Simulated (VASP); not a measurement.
# CaB2 (P6/mmm) in VASP: further runs

CaB2 is run at these levels: PBE; tasks: single point.

Everything below comes from runs of VASP 6.6.1. Logs are shortened: lines on timing, memory, paths and dates and some standing lists are left out, and cuts for length are marked.

**1. The cell of the first run**

The structure is hexagonal, space group P6/mmm (No. 191). Conventional cell: a = 3.226 Å, b = 3.226 Å, c = 4.067 Å, α = 90.00°, β = 90.00°, γ = 120.00°. Ca (site symmetry 6/mmm) has 12 B at 2.76 Å and 6 Ca at 3.23 Å within 3.6 Å. B (site symmetry -6m2) has 3 B at 1.86 Å within 2.5 Å.

**2. Single point, PBE**

INCAR

```
SYSTEM = CaB2
  ALGO = Normal
  EDIFF = 1E-6
  ENCUT = 500
  GGA = PE
  GGA_COMPAT = .FALSE.
  ISIF = 2
  ISMEAR = 1
  LASPH = .TRUE.
  LCHARG = .FALSE.
  LREAL = .FALSE.
  LWAVE = .FALSE.
  NBANDS = 15
  NELM = 120
  PREC = Accurate
  SIGMA = 0.1
```

KPOINTS

```
k-points
0
G
  3 3 2
  0 0 0
```

POSCAR

```
CaB2
1.0
    3.2264302843      0.0000000000      0.0000000000
   -1.6132151421      2.7941705897      0.0000000000
    0.0000000000      0.0000000000      4.0673920000
Ca B
1 2
Direct
    0.0000000000      0.0000000000      0.0000000000
    0.3333333333      0.6666666667      0.5000000000
    0.6666666667      0.3333333333      0.5000000000
```

Potentials or basis: VASP PAW PBE potentials, release 64 (Ca_sv, B).

Launch:

```sh
$ cat potpaw_PBE.64/Ca_sv/POTCAR potpaw_PBE.64/B/POTCAR > POTCAR
$ mpirun -np 1 vasp_std > vasp.out
```

OUTCAR:

```text
SYSTEM = CaB2
   EDIFF = 1E-6
   ENCUT = 500
   GGA = PE
   ISIF = 2
   ISMEAR = 1
   LASPH = .TRUE.
   LREAL = .FALSE.
   NELM = 120
   PREC = Accurate

 ion  position               nearest neighbor table
   1  0.000  0.000  0.000-
   2  0.333  0.667  0.500-   3 1.86   3 1.86   3 1.86
   3  0.667  0.333  0.500-   2 1.86   2 1.86   2 1.86

  LATTYP: Found a hexagonal cell.
 ALAT       =     3.2264302843
 C/A-ratio  =     1.2606477257

  Lattice vectors:

 A1 = (   3.2264302843,   0.0000000000,   0.0000000000)
 A2 = (  -1.6132151421,   2.7941705897,   0.0000000000)
 A3 = (   0.0000000000,   0.0000000000,   4.0673920000)

Analysis of symmetry for initial positions (statically):
=====================================================================
 Subroutine PRICEL returns:
 Original cell was already a primitive cell.

 Routine SETGRP: Setting up the symmetry group for a
 hexagonal supercell.

 Subroutine GETGRP returns: Found 24 space group operations
 (whereof 24 operations were pure point group operations)
 out of a pool of 24 trial point group operations.

The static configuration has the point symmetry D_6h.

Analysis of symmetry for dynamics (positions and initial velocities):
=====================================================================
 Subroutine PRICEL returns:
 Original cell was already a primitive cell.

 Routine SETGRP: Setting up the symmetry group for a
 hexagonal supercell.

 Subroutine GETGRP returns: Found 24 space group operations
 (whereof 24 operations were pure point group operations)
 out of a pool of 24 trial point group operations.

The dynamic configuration has the point symmetry D_6h.

 Subroutine INISYM returns: Found 24 space group operations
 (whereof 24 operations are pure point group operations),
 and found     1 'primitive' translations

----------------------------------------------------------------------------------------

                                     Primitive cell

  volume of cell :      36.6683

  direct lattice vectors                    reciprocal lattice vectors
     3.226430284  0.000000000  0.000000000     0.309940061  0.178943978  0.000000000
    -1.613215142  2.794170590  0.000000000     0.000000000  0.357887956  0.000000000
     0.000000000  0.000000000  4.067392000     0.000000000  0.000000000  0.245857788

  length of vectors
     3.226430284  3.226430284  4.067392000     0.357887956  0.357887956  0.245857788

  position of ions in fractional coordinates (direct lattice)
     0.000000000  0.000000000  0.000000000
     0.333333333  0.666666667  0.500000000
     0.666666667  0.333333333  0.500000000

  ion indices of the primitive-cell ions
   primitive index   ion index
                 1           1
                 2           2
                 3           3

----------------------------------------------------------------------------------------

 KPOINTS: k-points

Automatic generation of k-mesh.
 Grid dimensions read from file:
 generate k-points for:    3    3    2

 Generating k-lattice:

  Cartesian coordinates                     Fractional coordinates (reciprocal lattice)
     0.103313354  0.059647993  0.000000000     0.333333333  0.000000000  0.000000000
     0.000000000  0.119295985  0.000000000     0.000000000  0.333333333  0.000000000
     0.000000000  0.000000000  0.122928894     0.000000000  0.000000000  0.500000000

  Length of vectors
     0.119295985  0.119295985  0.122928894

  Shift w.r.t. Gamma in fractional coordinates (k-lattice)
     0.000000000  0.000000000  0.000000000

 Subroutine IBZKPT returns following result:
 ===========================================

 Found      6 irreducible k-points:

 Following reciprocal coordinates:
            Coordinates               Weight
  0.000000  0.000000  0.000000      1.000000
  0.333333 -0.000000  0.000000      6.000000
  0.333333  0.333333  0.000000      2.000000
  0.000000  0.000000  0.500000      1.000000
  0.333333 -0.000000  0.500000      6.000000
  0.333333  0.333333  0.500000      2.000000
   k-points           NKPTS =      6   k-points in BZ     NKDIM =      6   number of bands    NBANDS=     15
   number of dos      NEDOS =    301   number of ions     NIONS =      3
   total plane-waves  NPLWV =  17280
   dimension x,y,z NGX =    24 NGY =   24 NGZ =   30
   dimension x,y,z NGXF=    48 NGYF=   48 NGZF=   60
   ions per type =               1   2
   NGX,Y,Z   is equivalent  to a cutoff of  12.37, 12.37, 12.26 a.u.
   NGXF,Y,Z  is equivalent  to a cutoff of  24.73, 24.73, 24.52 a.u.
 SYSTEM =  CaB2
   PREC   = accura    normal or accurate (medium, high low for compatibility)
   ISTART =      0    job   : 0-new  1-cont  2-samecut
   ICHARG =      2    charge: 1-file 2-atom 10-const
   ISPIN  =      1    spin polarized calculation?
   LNONCOLLINEAR =      F non collinear calculations
   LSORBIT =      F    spin-orbit coupling
   LASPH  =      T    aspherical Exc in radial PAW
   ENCUT  =  500.0 eV  36.75 Ry    6.06 a.u.   5.88  5.88  7.42*2*pi/ulx,y,z
   NELM   =    120;   NELMIN=  2; NELMDL= -5     # of ELM steps
   EDIFF  = 0.1E-05   stopping-criterion for ELM
   LREAL  =      F    real-space projection
   EDIFFG = 0.1E-04   stopping-criterion for IOM
   NSW    =      0    number of steps for IOM
   IBRION =     -1    ionic relax: 0-MD 1-quasi-New 2-CG
   NFREE  =      0    steps in history (QN), initial steepest desc. (CG)
   ISIF   =      2    stress and relaxation
   ISYM   =      2    0-nonsym 1-usesym 2-fastsym
   POTIM  = 0.5000    time-step for ionic-motion
   TEBEG  =    0.0;   TEEND  =   0.0 temperature during run
   PSTRESS=    0.0 pullay stress
   NELECT =      16.0000    total number of electrons
   NUPDOWN=      -1.0000    fix difference up-down
   EMIN   =  10.00;   EMAX   =-10.00  energy-range for DOS
   EFERMI =   0.00;   METHOD = LEGACY
   ISMEAR =     1;   SIGMA  =   0.10  broadening in eV -4-tet -1-fermi 0-gaus
   EFERMI_NEDOS =   21; number of points for ismear=-14 and -15
   IALGO  =     38    algorithm
   IMIX   =      4    mixing-type and parameters
     AMIX     =   0.40;   BMIX     =  1.00
     AMIX_MAG =   1.60;   BMIX_MAG =  1.00
  volume/ion in A,a.u.               =      12.22        82.48
  Fermi-wavevector in a.u.,A,eV,Ry     =   1.241703  2.346479 20.977823  1.541826
  Thomas-Fermi vector in A             =   2.376089
   LORBIT       =      0    0 simple, 1 ext, 2 COOP (PROOUT), +10 PAW based schemes
   GGA     = PE    functional components
   LHFCALC =     F    Hartree Fock is set to
   AEXX    =    0.0000 exact exchange contribution
   IVDW    =     0    specifies the selected vdW correction
   LEPSILON=     F    determine dielectric tensor
   LRPA    =     F    only Hartree local field effects (RPA)
 non-spin polarized calculation
 Methfessel and Paxton  Order N= 1 SIGMA  =   0.10
  energy-cutoff  :      500.00
  volume of cell :       36.67
 maximum number of plane-waves:       934
 NGX is ok and might be reduce to    24
   NGX = 11   NGY = 11   NGZ = 15

 number of electron      16.0000004 magnetization

 Free energy of the ion-electron system (eV)
  ---------------------------------------------------
  ext. energy  EPLUGINS =         0.00000000
  ---------------------------------------------------
  free energy    TOTEN  =       -15.53108617 eV

  energy without entropy =      -15.53393127  energy(sigma->0) =      -15.53203454

 E-fermi :   4.7649     XC(G=0): -10.8001

 val. band max:        4.6742173836   @ k =   0.3333   0.3333   0.0000
 cond. band min:       4.9204910371   @ k =   0.0000   0.0000   0.0000
 fundamental gap:      0.2462736536
 Fermi energy:         4.7648941125

 k-point     1 :       0.0000    0.0000    0.0000
  band No.  band energies     occupation
      1     -34.9672      2.00000
      2     -15.9627      2.00000
      3     -15.7694      2.00000
      4     -15.7694      2.00000
      5      -5.8363      2.00000
      6       2.8490      2.00000
      7       4.9205     -0.05021
      8       4.9205     -0.05021
      9       5.1692     -0.00000
     10      10.1240      0.00000
     11      10.1240      0.00000
     12      10.9927      0.00000
     13      11.5250      0.00000
     14      11.5721      0.00000
     15      11.5721      0.00000

 k-point     2 :       0.3333   -0.0000    0.0000
  band No.  band energies     occupation
      1     -34.8831      2.00000
      2     -16.3526      2.00000
      3     -15.8949      2.00000
      4     -15.8416      2.00000
      5      -4.0512      2.00000
      6       0.5228      2.00000
      7       3.0786      2.00000
      8       3.6825      2.00000
      9       6.0118     -0.00000
     10       8.7628      0.00000
     11       9.3944      0.00000
     12      10.2365      0.00000
     13      11.2236      0.00000
     14      11.2619      0.00000
     15      13.3073      0.00000

 k-point     3 :       0.3333    0.3333    0.0000
  band No.  band energies     occupation
      1     -34.8404      2.00000
      2     -16.2995      2.00000
      3     -16.2995      2.00000
      4     -15.7805      2.00000
      5      -1.3103      2.00000
      6      -1.3103      2.00000
      7       0.3087      2.00000
      8       4.6742      2.02510
      9       4.6742      2.02510
     10       8.5716      0.00000
     11       8.5716      0.00000
     12      11.1621      0.00000
     13      13.5916      0.00000
     14      13.5916      0.00000
     15      16.0670      0.00000

 k-point     4 :       0.0000    0.0000    0.5000
  band No.  band energies     occupation
      1     -34.9624      2.00000
      2     -16.1159      2.00000
      3     -15.7635      2.00000
      4     -15.7635      2.00000
      5      -4.8158      2.00000
      6       0.0141      2.00000
      7       5.4508     -0.00000
      8       5.4508     -0.00000
      9       8.1554      0.00000
     10       8.8595      0.00000
     11       8.8595      0.00000
     12       8.9101      0.00000
     13       8.9101      0.00000
     14      11.9997      0.00000
     15      12.5148      0.00000

 k-point     5 :       0.3333   -0.0000    0.5000
  band No.  band energies     occupation
      1     -34.8789      2.00000
      2     -16.3304      2.00000
      3     -15.9517      2.00000
      4     -15.8855      2.00000
      5      -3.7024      2.00000
      6       0.7364      2.00000
      7       2.1762      2.00000
      8       3.2798      2.00000
      9       5.5031     -0.00000
     10       9.6985      0.00000
     11       9.7292      0.00000
     12      11.0004      0.00000
     13      11.7053      0.00000
     14      12.0892      0.00000
     15      13.1764      0.00000

 k-point     6 :       0.3333    0.3333    0.5000
  band No.  band energies     occupation
      1     -34.8366      2.00000
      2     -16.2796      2.00000
      3     -16.2796      2.00000
      4     -15.8689      2.00000
      5      -1.6203      2.00000
      6      -1.6203      2.00000
      7       1.1310      2.00000
      8       4.3404      2.00000
      9       4.3404      2.00000
     10      10.5799      0.00000
     11      11.4328      0.00000
     12      11.4328      0.00000
     13      11.8848      0.00000
     14      11.8848      0.00000
     15      13.1566      0.00000

------------------------ aborting loop because EDIFF is reached ----------------------------------------

  FORCE on cell =-STRESS in cart. coord.  units (eV):
  Direction    XX          YY          ZZ          XY          YZ          ZX
  --------------------------------------------------------------------------------------
  -------------------------------------------------------------------------------------
  Total       -1.3103346     -1.3103346      1.4522830     -0.0000000      0.0000000     -0.0000000
  in kB      -57.2534380    -57.2534380     63.4556966     -0.0000000      0.0000000     -0.0000000
  external PRESSURE =     -17.0170598 kB  Pullay stress =       0.0000000 kB

 VOLUME and BASIS-vectors are now :
 -----------------------------------------------------------------------------
  energy-cutoff  :      500.00
  volume of cell :       36.67
      direct lattice vectors                 reciprocal lattice vectors
     3.226430284  0.000000000  0.000000000     0.309940061  0.178943978  0.000000000
    -1.613215142  2.794170590  0.000000000     0.000000000  0.357887956  0.000000000
     0.000000000  0.000000000  4.067392000     0.000000000  0.000000000  0.245857788

 POSITION                                       TOTAL-FORCE (eV/Angst)
 -----------------------------------------------------------------------------------
      0.00000      0.00000      0.00000         0.000000      0.000000     -0.000000
     -0.00000      1.86278      2.03370         0.000000      0.000000      0.000000
      1.61322      0.93139      2.03370        -0.000000      0.000000     -0.000000
 -----------------------------------------------------------------------------------
    total drift:                               -0.000000      0.000000      0.000000

  FREE ENERGIE OF THE ION-ELECTRON SYSTEM (eV)
  ---------------------------------------------------
  free  energy   TOTEN  =       -15.5310861720 eV

  energy  without entropy=      -15.5339312665  energy(sigma->0) =      -15.53203454
```

Run time: 3.8 s. Hardware: 1 thread of Intel Xeon Platinum 8488C (Sapphire Rapids), shared host; peak memory 0.14 GiB.

Results:

* Free energy: -15.5311 eV
* Pressure: -1.7 GPa
* Band gap on the k mesh: zero (bands 8 and 9 overlap by 1.11 eV)

Caveat: the k points lie up to 0.77 Å⁻¹ apart, too coarse for converged energies and pressures of a metal.

(Continued in part 2 of 2.)
